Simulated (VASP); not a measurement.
A run of VASP 6.6.1 is set up as follows.

Contents of INCAR:

```
ALGO = Normal ; EDIFF = 1E-7
ENCUT = 520 ; GGA = PE
ISIF = 2 ; ISMEAR = 0
IVDW = 12 ; LASPH = True
LCHARG = False ; LREAL = False
LWAVE = False ; NBANDS = 22
NELM = 100 ; PREC = Accurate
SIGMA = 0.15
```

File KPOINTS:

```
k-points
0
Gamma
  12 12 12
```

File POSCAR:

```
GaSb3
1.0
    0.0000000000      3.3424169766      4.3451420696
    3.3424169766      0.0000000000      4.3451420696
    3.3424169766      3.3424169766      0.0000000000
Ga Sb
1 3
Direct
    0.0000000000      0.0000000000      0.0000000000
    0.2500000000      0.2500000000      0.2500000000
    0.7500000000      0.7500000000      0.7500000000
    0.5000000000      0.5000000000      0.5000000000
```

Potentials or basis: VASP PAW PBE potentials, release 64 (Ga_d, Sb).

Run with:

```bash
$ cat potpaw_PBE.64/Ga_d/POTCAR potpaw_PBE.64/Sb/POTCAR > POTCAR
$ mpirun -np 1 vasp_std > vasp.out
```

Problem. What does it give for the dispersion energy per atom?

Solution. -0.480 eV.

Problem. Estimate the band gap on the k mesh.

Solution. Zero (bands 14 and 15 overlap by 4.54 eV).

Stress tensor (GPa, compression positive):
```
1.45 0.00 0.00
0.00 1.45 0.00
0.00 0.00 0.86
```

Caveat: spin-orbit coupling is left out, which moves the levels of the heavy elements.

Cost: the PBE+D3(BJ) single point behind this (4 atoms in its input) needed 4.8 min of wall time on one MPI rank of Intel Xeon Platinum 8488C (Sapphire Rapids). The host was shared with other jobs, which can slow a run.
